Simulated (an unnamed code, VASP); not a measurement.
# Na2IrBr in VASP and in the unnamed code

Contents of POSCAR:

```
Na2IrBr
1.0
    4.0954246400      0.0000000000      0.0000000000
    0.0000000000      6.9805318800      0.0000000000
    0.0000000000     -2.3928704200      6.6723523400
Na Ir Br
4 2 2
Direct
    0.0203700000      0.7684200000      0.2553700000
    0.5212100000      0.7679700000      0.7536400000
    0.0212100000      0.2320300000      0.7463600000
    0.5203700000      0.2315800000      0.2446300000
    0.5201300000      0.5007300000      0.0003400000
    0.0201300000      0.4992700000      0.4996600000
    0.0216200000      0.9994500000      0.9995400000
    0.5216200000      0.0005500000      0.5004600000
```

The input INCAR.step1:

```
SYSTEM = Na2IrBr
ALGO = Normal ; EDIFF = 1E-4
ENCUT = 520 ; GGA = PE
ISMEAR = -1 ; LASPH = .True.
LCHARG = .False. ; LREAL = .False.
LWAVE = .True. ; NBANDS = 40
NELM = 100 ; PREC = Accurate
SIGMA = 0.0393
```

File INCAR.step2:

```
SYSTEM = Na2IrBr
ALGO = Normal ; EDIFF = 1E-6
ENCUT = 520 ; ISIF = 2
ISMEAR = -1 ; ISTART = 1
LASPH = .True. ; LCHARG = .False.
LMIXTAU = .True. ; LREAL = .False.
LWAVE = .False. ; METAGGA = R2SCAN
NBANDS = 40 ; NELM = 100
PREC = Accurate ; SIGMA = 0.0393
```

KPOINTS

```
k-points
0
Gamma
  5 3 3
  0 0 0
```

Input for the unnamed code:

```yaml
crystal:
  lattice:
    - [4.09542464, 0.0, 0.0]
    - [0.0, 6.98053188, 0.0]
    - [0.0, -2.39287042, 6.67235234]
  atoms:
    - { symbol: Na, position: [0.02037, 0.76842, 0.25537] }
    - { symbol: Na, position: [0.52121, 0.76797, 0.75364] }
    - { symbol: Na, position: [0.02121, 0.23203, 0.74636] }
    - { symbol: Na, position: [0.52037, 0.23158, 0.24463] }
    - { symbol: Ir, position: [0.52013, 0.50073, 0.00034] }
    - { symbol: Ir, position: [0.02013, 0.49927, 0.49966] }
    - { symbol: Br, position: [0.02162, 0.99945, 0.99954] }
    - { symbol: Br, position: [0.52162, 0.00055, 0.50046] }
  symmetry: { tolerance: 0.0003 }
kpoints:
  mp_grid: { grid: [5, 3, 3], shift: [0, 0, 0] }
magnetization:
  spin_polarized: false
scf:
  occupations: { method: fermi_dirac, width: 0.0393 }
hamiltonian:
  pseudopotentials: { kind: paw }
  xc: r2scan
basis:
  ecutwfc: 500
output:
  forces: true
  stress: true
  eigenvalues: true
```

Alike in both runs: task single point; functional r2SCAN; k mesh 5 × 3 × 3; occupations fermi-dirac, width 0.0393 eV; no spin polarisation.

```csv
,VASP,unnamed code
version,VASP 6.6.1,unnamed code
potentials or method,"VASP PAW PBE potentials, release 64 (Na_pv, Ir, Br)",PAW plane waves
plane-wave cutoff (eV),520,500
valence electrons in the cell,60,84
```

VASP gave:

```
gap on the k mesh at the Fermi level (eV)                     : none
pressure (GPa)                                                : 0.4
traceless stress, the component that is largest in VASP (GPa) : 4.19
rms of the force components (eV/Å)                            : 0.032
```

Which values does the unnamed code return?

gap on the k mesh at the Fermi level (eV): none; pressure (GPa): 0.5; traceless stress, the component that is largest in VASP (GPa): 4.20; rms of the force components (eV/Å): 0.029.

VASP's potentials were made for PBE, not for r2SCAN. Atom by atom the forces differ by 0.007 eV/Å (rms over components). A gap of «none» marks a metal or a gap that the smearing closes. VASP's potentials hold 60 valence electrons a cell and the unnamed code's 84, so a difference there can come from the potentials and not from the codes.

Neither program's run includes spin-orbit coupling.

Time and hardware:

|  | VASP | unnamed code |
| --- | --- | --- |
| wall time | not given | 19 s |
| run on | 1 core | 1 thread |
| processor | AMD EPYC 9R45 (Zen 5) | Intel Xeon 6975P-C (Granite Rapids) |
| launch command | `mpirun -np 1 vasp_std > vasp.out` | `dft run input.yaml --threads 1 --pin off --max-ram 2560MiB --backend cpu --events-out ev --progress --plain --runs-dir out` |

Each run was timed once on a shared host, so it is rough. A run may also have computed things that aren't shown. The unnamed code was a development build. These times show the scale of the cost.
